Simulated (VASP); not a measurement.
Set up this calculation in VASP 6.6.1, as the native input.

```yaml
Task: single point
Functional: PBEsol
Potentials_or_basis: VASP PAW PBE potentials, release 64 (Pt, Sb)
Cutoff: 520 eV
k_mesh: 4 × 4 × 3
Occupations: tetrahedron
Spin: no spin polarisation
Dipole_correction: no
Further_INCAR_settings: ALGO = Normal; EDIFF = 1e-07; NBANDS = 23
```

The structure of SbPt lies in POSCAR:

```
SbPt
1.0
    2.1141140000      3.6486020000      0.0265680000
   -2.0484780000      3.6107070000      0.0113240000
    0.0201960000      0.0289860000      5.5001370000
Pt Sb
2 2
Direct
    0.9636853071      0.0445645301     -0.0008486770
    0.9730102400      0.9538677086      0.4958628241
    0.3439495849      0.2967438275      0.2740923763
    0.6037984351      0.8061688990      0.7650291668
```

The input as run:

INCAR

```
PREC     = Accurate       # precision mode
ENCUT    = 520            # plane-wave cutoff, eV
EDIFF    = 1E-7           # SCF threshold, eV
ISMEAR   = -5             # smearing method
SIGMA    = 0.1            # smearing width, eV
LREAL    = F              # projectors in reciprocal space
LASPH    = T              # aspherical terms in the spheres
NELM     = 100            # most SCF steps
ALGO     = Normal         # electronic algorithm
ISIF     = 2              # what is computed and relaxed
LWAVE    = F              # write WAVECAR
LCHARG   = T              # write CHGCAR
GGA      = PS             # functional
LELF     = T              # ELF
LVHAR    = T            
NBANDS   = 23             # bands
```

KPOINTS

```
regular mesh
0
Gamma
  4 4 3
```

Potentials or basis: VASP PAW PBE potentials, release 64 (Pt, Sb).

Launch:

```console
$ cat potpaw_PBE.64/Pt/POTCAR potpaw_PBE.64/Sb/POTCAR > POTCAR
$ mpirun -np 1 vasp_std > vasp.out
```

It gave:

| Quantity | Value |
| --- | --- |
| Pressure | 6.0 GPa |
| Largest force | 3.410 eV/Å |
| Band gap on the k mesh | zero (bands 15 and 16 overlap by 2.10 eV) |

Caveat: the k points lie up to 0.43 Å⁻¹ apart, too coarse for converged energies and pressures of a metal; the PAW data sets were made with another functional, which shifts forces and pressure a little; spin-orbit coupling is left out, which moves the levels of the heavy elements; tetrahedron occupations give inexact forces and stress in metals.

It took 27 s on 1 thread of Intel(R) Xeon(R) 6975P-C (Granite Rapids), with other jobs on the host, peak memory 0.22 GiB.
